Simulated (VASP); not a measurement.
# Al2O3 (Cmcm) in VASP: further runs

The runs below take Al2O3 through single point, relaxation of cell and atoms, with LDA.

Program: VASP 6.6.1. These are calculated values, not measurements. Logs are shortened: lines on timing, memory, paths and dates and some standing lists are left out, and cuts for length are marked.

**1. The cell of the first run**

Symmetry: Cmcm, No. 63, orthorhombic system. The conventional cell has a = 2.640 Å, b = 8.778 Å, c = 6.829 Å, α = 90.00°, β = 90.00°, γ = 90.00°. Al (site symmetry 2/m) has 6 O at 1.86 to 1.93 Å within 2.5 Å. Within 2.5 Å of Al (site symmetry m2m) lie 8 O at 1.85 to 2.45 Å. O (site symmetry m) has 5 Al at 1.86 to 2.45 Å and 11 O at 2.37 to 2.76 Å within 2.8 Å. Within 2.8 Å of O (site symmetry m2m) lie 4 Al at 1.85 to 1.93 Å and 12 O at 2.57 to 2.76 Å.

**2. Single point, LDA**

File INCAR:

```
SYSTEM = Al2O3
PREC = Accurate
ENCUT = 600
EDIFF = 1E-6
ISMEAR = 0
SIGMA = 0.01
LREAL = .FALSE.
LASPH = .TRUE.
NELM = 120
ALGO = Normal
ISIF = 2
LWAVE = .FALSE.
LCHARG = .TRUE.
LELF = .TRUE.
LVHAR = .TRUE.
NBANDS = 35
GGA_COMPAT = .FALSE.
```

File KPOINTS:

```
Automatic mesh
0
Gamma
  4 4 2
  0.5 0.5 0.5
```

File POSCAR:

```
Al2O3
1.0
    1.3198114937     -4.3888833900      0.0000000000
    1.3198114937      4.3888833900      0.0000000000
    0.0000000000      0.0000000000      6.8291927040
Al O
4 6
Direct
    0.0000000000      0.0000000000      0.0000000000
    0.0000000000      0.0000000000      0.5000000000
    0.2479554570      0.7520445430      0.2500000000
    0.7520445430      0.2479554570      0.7500000000
    0.6363700305      0.3636299695      0.4238568588
    0.6363700305      0.3636299695      0.0761431412
    0.3636299695      0.6363700305      0.5761431412
    0.3636299695      0.6363700305      0.9238568588
    0.8962819884      0.1037180116      0.2500000000
    0.1037180116      0.8962819884      0.7500000000
```

Potentials or basis: VASP PAW LDA potentials, release 64 (Al, O).

The run is started by

```console
> cat potpaw_LDA.64/Al/POTCAR potpaw_LDA.64/O/POTCAR > POTCAR
> mpirun -np 1 vasp_std > vasp.out
```

OUTCAR:

```text
SYSTEM = Al2O3
   PREC = Accurate
   ENCUT = 600
   EDIFF = 1E-6
   ISMEAR = 0
   LREAL = .FALSE.
   LASPH = .TRUE.
   NELM = 120
   ISIF = 2

 ion  position               nearest neighbor table
   1  0.000  0.000  0.000-   6 1.86   8 1.86   6 1.86   8 1.86   9 1.93  10 1.93   3 2.77   4 2.77
                             4 3.09   3 3.09   3 3.09   4 3.09
   2  0.000  0.000  0.500-   5 1.86   7 1.86   5 1.86   7 1.86   9 1.93  10 1.93   3 2.77   4 2.77
                             4 3.09   3 3.09   3 3.09   4 3.09
   3  0.248  0.752  0.250-   9 1.85   9 1.85   6 2.03   5 2.03   5 2.03   6 2.03   8 2.45   7 2.45
                             2 2.77   1 2.77   2 3.09   2 3.09   1 3.09   1 3.09
   4  0.752  0.248  0.750-  10 1.85  10 1.85   7 2.03   7 2.03   8 2.03   8 2.03   6 2.45   5 2.45
                             2 2.77   1 2.77   1 3.09   1 3.09   2 3.09   2 3.09
   5  0.636  0.364  0.424-   2 1.86   2 1.86   3 2.03   3 2.03   4 2.45
   6  0.636  0.364  0.076-   1 1.86   1 1.86   3 2.03   3 2.03   4 2.45
   7  0.364  0.636  0.576-   2 1.86   2 1.86   4 2.03   4 2.03   3 2.45
   8  0.364  0.636  0.924-   1 1.86   1 1.86   4 2.03   4 2.03   3 2.45
   9  0.896  0.104  0.250-   3 1.85   3 1.85   2 1.93   1 1.93
  10  0.104  0.896  0.750-   4 1.85   4 1.85   2 1.93   1 1.93

  LATTYP: Found a base centered orthorhombic cell.
 ALAT       =     2.6396229874
 B/A-ratio  =     3.3253865502
 C/A-ratio  =     2.5871848884

  Lattice vectors:

 A1 = (   1.3198114937,  -4.3888833900,   0.0000000000)
 A2 = (   1.3198114937,   4.3888833900,   0.0000000000)
 A3 = (   0.0000000000,   0.0000000000,   6.8291927040)

Analysis of symmetry for initial positions (statically):
=====================================================================
 Subroutine PRICEL returns:
 Original cell was already a primitive cell.

 Routine SETGRP: Setting up the symmetry group for a
 base centered orthorhombic supercell.

 Subroutine GETGRP returns: Found  8 space group operations
 (whereof  4 operations were pure point group operations)
 out of a pool of  8 trial point group operations.

The static configuration has the point symmetry C_2h.
 The point group associated with its full space group is D_2h.

Analysis of symmetry for dynamics (positions and initial velocities):
=====================================================================
 Subroutine PRICEL returns:
 Original cell was already a primitive cell.

 Routine SETGRP: Setting up the symmetry group for a
 base centered orthorhombic supercell.

 Subroutine GETGRP returns: Found  8 space group operations
 (whereof  4 operations were pure point group operations)
 out of a pool of  8 trial point group operations.

The dynamic configuration has the point symmetry C_2h.
 The point group associated with its full space group is D_2h.

 Subroutine INISYM returns: Found  8 space group operations
 (whereof  4 operations are pure point group operations),
 and found     1 'primitive' translations

----------------------------------------------------------------------------------------

                                     Primitive cell

  volume of cell :      79.1162

  direct lattice vectors                    reciprocal lattice vectors
     1.319811494 -4.388883390  0.000000000     0.378841980 -0.113924193  0.000000000
     1.319811494  4.388883390  0.000000000     0.378841980  0.113924193  0.000000000
     0.000000000  0.000000000  6.829192704     0.000000000  0.000000000  0.146430192

  length of vectors
     4.583033907  4.583033907  6.829192704     0.395600768  0.395600768  0.146430192

  position of ions in fractional coordinates (direct lattice)
     0.000000000  0.000000000  0.000000000
     0.000000000  0.000000000  0.500000000
     0.247955457  0.752044543  0.250000000
     0.752044543  0.247955457  0.750000000
     0.636370030  0.363629970  0.423856859
     0.636370030  0.363629970  0.076143141
     0.363629970  0.636370030  0.576143141
     0.363629970  0.636370030  0.923856859
     0.896281988  0.103718012  0.250000000
     0.103718012  0.896281988  0.750000000

  ion indices of the primitive-cell ions
   primitive index   ion index
                 1           1
                 2           2
                 3           3
                 4           4
                 5           5
                 6           6
                 7           7
                 8           8
                 9           9
                10          10

----------------------------------------------------------------------------------------

 KPOINTS: Automatic mesh

Automatic generation of k-mesh.
 Grid dimensions read from file:
 generate k-points for:    4    4    2

 Generating k-lattice:

  Cartesian coordinates                     Fractional coordinates (reciprocal lattice)
     0.094710495 -0.028481048  0.000000000     0.250000000  0.000000000  0.000000000
     0.094710495  0.028481048  0.000000000     0.000000000  0.250000000  0.000000000
     0.000000000  0.000000000  0.073215096     0.000000000  0.000000000  0.500000000

  Length of vectors
     0.098900192  0.098900192  0.073215096

  Shift w.r.t. Gamma in fractional coordinates (k-lattice)
     0.500000000  0.500000000  0.500000000

 Subroutine IBZKPT returns following result:
 ===========================================

 Found      6 irreducible k-points:

 Following reciprocal coordinates:
            Coordinates               Weight
  0.125000  0.125000  0.250000      4.000000
  0.375000  0.125000  0.250000      8.000000
 -0.375000  0.125000  0.250000      8.000000
 -0.125000  0.125000  0.250000      4.000000
  0.375000  0.375000  0.250000      4.000000
 -0.375000  0.375000  0.250000      4.000000
   k-points           NKPTS =      6   k-points in BZ     NKDIM =      6   number of bands    NBANDS=     35
   number of dos      NEDOS =    301   number of ions     NIONS =     10
   total plane-waves  NPLWV =  89600
   dimension x,y,z NGX =    40 NGY =   40 NGZ =   56
   dimension x,y,z NGXF=    80 NGYF=   80 NGZF=  112
   ions per type =               4   6
   NGX,Y,Z   is equivalent  to a cutoff of  14.51, 14.51, 13.63 a.u.
   NGXF,Y,Z  is equivalent  to a cutoff of  29.02, 29.02, 27.26 a.u.
 SYSTEM =  Al2O3
   PREC   = accura    normal or accurate (medium, high low for compatibility)
   ISTART =      0    job   : 0-new  1-cont  2-samecut
   ICHARG =      2    charge: 1-file 2-atom 10-const
   ISPIN  =      1    spin polarized calculation?
   LNONCOLLINEAR =      F non collinear calculations
   LSORBIT =      F    spin-orbit coupling
   LASPH  =      T    aspherical Exc in radial PAW
   ENCUT  =  600.0 eV  44.10 Ry    6.64 a.u.   9.15  9.15 13.64*2*pi/ulx,y,z
   NELM   =    120;   NELMIN=  2; NELMDL= -5     # of ELM steps
   EDIFF  = 0.1E-05   stopping-criterion for ELM
   LREAL  =      F    real-space projection
   EDIFFG = 0.1E-04   stopping-criterion for IOM
   NSW    =      0    number of steps for IOM
   IBRION =     -1    ionic relax: 0-MD 1-quasi-New 2-CG
   NFREE  =      0    steps in history (QN), initial steepest desc. (CG)
   ISIF   =      2    stress and relaxation
   ISYM   =      2    0-nonsym 1-usesym 2-fastsym
   POTIM  = 0.5000    time-step for ionic-motion
   TEBEG  =    0.0;   TEEND  =   0.0 temperature during run
   PSTRESS=    0.0 pullay stress
   NELECT =      48.0000    total number of electrons
   NUPDOWN=      -1.0000    fix difference up-down
   EMIN   =  10.00;   EMAX   =-10.00  energy-range for DOS
   EFERMI =   0.00;   METHOD = LEGACY
   ISMEAR =     0;   SIGMA  =   0.01  broadening in eV -4-tet -1-fermi 0-gaus
   EFERMI_NEDOS =   21; number of points for ismear=-14 and -15
   IALGO  =     38    algorithm
   IMIX   =      4    mixing-type and parameters
     AMIX     =   0.40;   BMIX     =  1.00
     AMIX_MAG =   1.60;   BMIX_MAG =  1.00
  volume/ion in A,a.u.               =       7.91        53.39
  Fermi-wavevector in a.u.,A,eV,Ry     =   1.385905  2.618981 26.133156  1.920733
  Thomas-Fermi vector in A             =   2.510271
   LORBIT       =      0    0 simple, 1 ext, 2 COOP (PROOUT), +10 PAW based schemes
   GGA     = CA    functional components
   LHFCALC =     F    Hartree Fock is set to
   AEXX    =    0.0000 exact exchange contribution
   IVDW    =     0    specifies the selected vdW correction
   LEPSILON=     F    determine dielectric tensor
   LRPA    =     F    only Hartree local field effects (RPA)
 non-spin polarized calculation
 Gauss-broadening in eV      SIGMA  =   0.01
  energy-cutoff  :      600.00
  volume of cell :       79.12
 maximum number of plane-waves:      2660
 NGX is ok and might be reduce to    40

 number of electron      48.0000006 magnetization

 Free energy of the ion-electron system (eV)
  ---------------------------------------------------
  ext. energy  EPLUGINS =         0.00000000
  ---------------------------------------------------
  free energy    TOTEN  =       -80.41737814 eV

  energy without entropy =      -80.41737814  energy(sigma->0) =      -80.41737814

 E-fermi :   7.6622     XC(G=0): -12.6246

 val. band max:        7.5551268038   @ k =  -0.1250   0.1250   0.2500
 cond. band min:      13.4993304555   @ k =  -0.1250   0.1250   0.2500
 fundamental gap:      5.9442036517
 Fermi energy:         7.6622187097

 k-point     1 :       0.1250    0.1250    0.2500
  band No.  band energies     occupation
      1     -11.6636      2.00000
      2     -10.8470      2.00000
      3      -9.6645      2.00000
      4      -9.4854      2.00000
      5      -9.2009      2.00000
      6      -8.8754      2.00000
[... 27 lines left out ...]
     34      20.5457      0.00000
     35      21.1974      0.00000
[... 159 lines left out ...]
      5      -9.7630      2.00000
      6      -9.4235      2.00000
[... 27 lines left out ...]
     34      20.8330      0.00000
     35      21.0206      0.00000

------------------------ aborting loop because EDIFF is reached ----------------------------------------

  FORCE on cell =-STRESS in cart. coord.  units (eV):
  Direction    XX          YY          ZZ          XY          YZ          ZX
  --------------------------------------------------------------------------------------
  -------------------------------------------------------------------------------------
  Total        0.9048812      0.8020394      0.4431292      0.0000000     -0.0000000      0.0000000
  in kB       18.3246991     16.2420553      8.9737855      0.0000000     -0.0000000      0.0000000
  external PRESSURE =      14.5135133 kB  Pullay stress =       0.0000000 kB

 VOLUME and BASIS-vectors are now :
 -----------------------------------------------------------------------------
  energy-cutoff  :      600.00
  volume of cell :       79.12
      direct lattice vectors                 reciprocal lattice vectors
     1.319811494 -4.388883390  0.000000000     0.378841980 -0.113924193  0.000000000
     1.319811494  4.388883390  0.000000000     0.378841980  0.113924193  0.000000000
     0.000000000  0.000000000  6.829192704     0.000000000  0.000000000  0.146430192

 POSITION                                       TOTAL-FORCE (eV/Angst)
 -----------------------------------------------------------------------------------
      0.00000      0.00000      0.00000        -0.000000      0.000000     -0.000000
      0.00000      0.00000      3.41460         0.000000      0.000000     -0.000000
      1.31981      2.21239      1.70730        -0.000000      0.049326     -0.000000
      1.31981     -2.21239      5.12189        -0.000000     -0.049326      0.000000
      1.31981     -1.19702      2.89460        -0.000000     -0.042389     -0.013981
      1.31981     -1.19702      0.52000        -0.000000     -0.042389      0.013981
      1.31981      1.19702      3.93459        -0.000000      0.042389      0.013981
      1.31981      1.19702      6.30920        -0.000000      0.042389     -0.013981
      1.31981     -3.47847      1.70730        -0.000000     -0.056071      0.000000
      1.31981      3.47847      5.12189        -0.000000      0.056071      0.000000
 -----------------------------------------------------------------------------------
    total drift:                                0.000000      0.000000     -0.000000

  FREE ENERGIE OF THE ION-ELECTRON SYSTEM (eV)
  ---------------------------------------------------
  free  energy   TOTEN  =       -80.4173781358 eV

  energy  without entropy=      -80.4173781358  energy(sigma->0) =      -80.41737814
```

It took 28 s on 1 thread of Intel Xeon Platinum 8259CL at 2.50GHz (Skylake/Cascade Lake), shared host; peak memory 0.2 GiB.

What came out:

* Free energy: -80.4174 eV
* Pressure: 1.5 GPa
* Largest force: 0.056 eV/Å
* Band gap on the k mesh: 5.94 eV

Forces on the atoms (eV/Å):
```
Al   0.000  0.000  0.000
Al   0.000  0.000  0.000
Al   0.000  0.049  0.000
Al   0.000 -0.049  0.000
O    0.000 -0.042 -0.014
O    0.000 -0.042  0.014
O    0.000  0.042  0.014
O    0.000  0.042 -0.014
O    0.000 -0.056  0.000
O    0.000  0.056  0.000
```

Stress tensor (GPa, compression positive):
```
1.83 0.00 0.00
0.00 1.62 0.00
0.00 0.00 0.90
```

Caveat: the k points lie up to 0.62 Å⁻¹ apart; a shifted mesh leaves out Γ, where band edges can lie. A k mesh can miss the band edges.

**3. Relaxation of cell and atoms, LDA, target pressure 1 GPa, at which the enthalpy is minimised**

This run uses another cell than the first one, of 8.43 Å³/atom.

File INCAR:

```
SYSTEM = Al2O3
  PREC = Accurate
  ENCUT = 600
  EDIFF = 1E-7
  ISMEAR = 0
  SIGMA = 0.01
  LREAL = .FALSE.
  LASPH = .TRUE.
  NELM = 120
  ALGO = Normal
  ISIF = 3
  LWAVE = .FALSE.
  LCHARG = .FALSE.
  GGA = CA
  IBRION = 2
  NSW = 80
  EDIFFG = -0.001
  PSTRESS = 10.0
  GGA_COMPAT = .FALSE.
  NELMIN = 4
```

KPOINTS is that of step 2.

File POSCAR:

```
Al2O3
1.0
    1.3369590000     -4.4770650000      0.0000000000
    1.3369590000      4.4770650000      0.0000000000
    0.0000000000      0.0000000000      7.0450320000
Al O
4 6
Direct
    0.0000000000      0.0000000000      0.0000000000
    0.0000000000      0.0000000000      0.5000000000
    0.2460190000      0.7539810000      0.2500000000
    0.7539810000      0.2460190000      0.7500000000
    0.6332000000      0.3668000000      0.4199380000
    0.6332000000      0.3668000000      0.0800620000
    0.3668000000      0.6332000000      0.5800620000
    0.3668000000      0.6332000000      0.9199380000
    0.8926610000      0.1073390000      0.2500000000
    0.1073390000      0.8926610000      0.7500000000
```

Potentials or basis: VASP PAW LDA potentials, release 64 (Al, O).

The run is started by

```console
> cat potpaw_LDA.64/Al/POTCAR potpaw_LDA.64/O/POTCAR > POTCAR
> mpirun -np 1 vasp_std > vasp.out
```

Wall time 3.6 min (1 thread of Intel Xeon Platinum 8259CL at 2.50GHz (Skylake/Cascade Lake), shared host); peak memory 0.22 GiB.

The run converged. Its results:

```yaml
Free_energy: -80.4395 eV
Relaxed_volume: 7.91 Å³/atom
Relaxed_cell: a = 4.586 Å, b = 4.586 Å, c = 6.817 Å, α = 90.00°, β = 90.00°, γ = 146.51°
Space_group_after_relaxing_to_0.1_Å: Cmcm (No. 63)
Energy_change_on_relaxing_the_run_minimises_the_enthalpy: -19.5 meV/atom
Ionic_steps: 15
Pressure_after_relaxing: 1.0 GPa
Band_gap_on_the_k_mesh: 5.93 eV
```

The path:
| step | energy change (eV) | largest force (eV/Å) | pressure (GPa) | volume (Å³) |
| --- | --- | --- | --- | --- |
| 1 | 0.0000 | 0.2592 | -11.78 | 84.34 |
| 2 | 0.0267 | 0.8255 | 15.06 | 76.39 |
| 3 | -0.1573 | 0.3039 | 0.84 | 80.09 |
| 4 | -0.1792 | 0.1619 | 1.01 | 79.58 |
| 5 | -0.1793 | 0.2495 | 1.08 | 79.47 |
| 6 | -0.1875 | 0.2106 | 0.98 | 79.37 |
| 7 | -0.1897 | 0.1746 | 0.90 | 79.28 |
| 8 | -0.1944 | 0.0325 | 0.99 | 79.14 |
| 9 | -0.1943 | 0.0292 | 1.02 | 79.12 |
| 10 | -0.1945 | 0.0293 | 0.99 | 79.12 |
| 11 | -0.1945 | 0.0098 | 1.00 | 79.12 |
| 12 | -0.1945 | 0.0025 | 1.01 | 79.12 |
| 13 | -0.1945 | 0.0020 | 1.01 | 79.12 |
| 14 | -0.1945 | 0.0018 | 1.01 | 79.12 |
| 15 | -0.1945 | 0.0003 | 0.99 | 79.13 |

Final structure:
```yaml
crystal:
  lattice:
    - [1.32134, -4.39201, 0.00000]
    - [1.32134, 4.39201, 0.00000]
    - [0.00000, 0.00000, 6.81730]
  atoms:
    - { symbol: Al, position: [0.00000, 0.00000, 0.00000] }
    - { symbol: Al, position: [0.00000, 0.00000, 0.50000] }
    - { symbol: Al, position: [0.24812, 0.75188, 0.25000] }
    - { symbol: Al, position: [0.75188, 0.24812, 0.75000] }
    - { symbol: O, position: [0.63674, 0.36326, 0.42407] }
    - { symbol: O, position: [0.63674, 0.36326, 0.07593] }
    - { symbol: O, position: [0.36326, 0.63674, 0.57593] }
    - { symbol: O, position: [0.36326, 0.63674, 0.92407] }
    - { symbol: O, position: [0.89684, 0.10316, 0.25000] }
    - { symbol: O, position: [0.10316, 0.89684, 0.75000] }
```

Levels at points of the mesh, in eV from the valence-band top:
```
           k point  band 20  band 21  band 22  band 23  band 24  band 25  band 26  band 27  band 28  band 29
(0.12, 0.12, 0.25)    -1.98    -1.19    -1.03    -0.39    -0.10     7.50     8.03     9.64    10.02    10.95
```

Caveat: the k points lie up to 0.62 Å⁻¹ apart in the final cell; the cell is relaxed towards a set pressure, so the run minimises the enthalpy, not the energy; a shifted mesh leaves out Γ, where band edges can lie. A k mesh can miss the band edges.
